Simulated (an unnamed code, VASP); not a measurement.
# Pd: VASP beside the unnamed code

```xyz
1
Lattice="0.0000 1.9825 1.9825 1.9825 0.0000 1.9825 1.9825 1.9825 0.0000" Properties=species:S:1:pos:R:3 pbc="T T T"
Pd    0.0000    0.0000    0.0000
```

Alike in both runs: task single point; functional r2SCAN; k mesh 23 × 23 × 23; occupations fermi-dirac, width 0.05 eV; collinear spin.

|  | VASP | unnamed code |
| --- | --- | --- |
| version | VASP 6.6.1 | unnamed code |
| potentials or method | VASP PAW PBE potentials, release 64 (Pd) | plane waves (500 eV) with PAW, scalar-relativistic |
| plane-wave cutoff (eV) | 550 | 500 |
| valence electrons in the cell | 10 | 18 |

The unnamed code gave:

| Quantity | Value |
| --- | --- |
| pressure (GPa) | -6.6 |
| net moment per atom (μB) | 0.42 |
| size of the moment on the site where the two differ most (μB) | 0.44 |

**Question.** What did VASP give for the same quantities?

**Answer.** Pressure (GPa): -6.1; net moment per atom (μB): 0.42; size of the moment on the site where the two differ most (μB): 0.43.

VASP's potentials were made for PBE, not for r2SCAN. Site moments also hang on the region over which each program counts them. VASP's potentials hold 10 valence electrons a cell and the unnamed code's 18, so a difference there can come from the potentials and not from the codes. The unnamed code's warnings: stability check not made.
